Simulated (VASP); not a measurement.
Runs of VASP 6.6.1 on V2O5. The structure is that of space group P6/mmm (No. 191), or close to it. The cells are those of the table. The cell was generated, and may not be a known phase.

```csv
task,spin,cell,k mesh,cutoff (eV),smearing,gap on the mesh (eV),pressure (GPa),moment (μB)
single point,off,"a = 6.165, b = 6.165, c = 3.655 Å, angles 90.0, 90.0, 120.0°, 7 atoms",6 × 6 × 10,520,gaussian 0.01 eV,0.14,(b),-
single point,off,"a = 6.166, b = 6.166, c = 3.657 Å, angles 90.0, 90.0, 120.0°, 7 atoms",3 × 3 × 6,520,gaussian 0.1 eV,0.16,0.6,-
relaxation of cell and atoms,off,"relaxed from a = 6.166, b = 6.166, c = 3.657 Å, angles 90.0, 90.0, 120.0°, 7 atoms",3 × 3 × 6,600,gaussian 0.1 eV,0.16,0.0,-
single point,"collinear, ferromagnetic start","a = 6.166, b = 6.166, c = 3.657 Å, angles 90.0, 90.0, 120.0°, 7 atoms",3 × 3 × 4,520,gaussian 0.1 eV,0.15,0.6,0.00
single point,"collinear, ferromagnetic start","a = 6.993, b = 6.993, c = 4.208 Å, angles 90.0, 90.0, 120.0°, 7 atoms",3 × 3 × 4,520,gaussian 0.1 eV,0.03,(a),0.00
```

Alike in all rows: level PBE; potentials or basis VASP PAW PBE potentials, release 64 (V_sv, O).

Q: Fill in the values left out.

A: (a) -22.0; (b) 0.7.

Caveats: some runs use coarse meshes; semilocal functionals underestimate gaps, and a narrow one can read as zero; the moments typed at the start vanished in this run (at least some runs); the stress differs along the axes, from -26 to -20 GPa (at least some runs).

A k mesh can miss the band edges.

Wall-clock times with 7 atoms in the input: PBE cell relaxation, 2.9 min; PBE single point (4 runs), 2.1 to 6.4 min each. They ran on one MPI rank of virtual AMD Turin. Launch command: `mpirun -np 1 vasp_std > vasp.out`. Each time covers all that its run computed. The hosts were shared with other jobs.
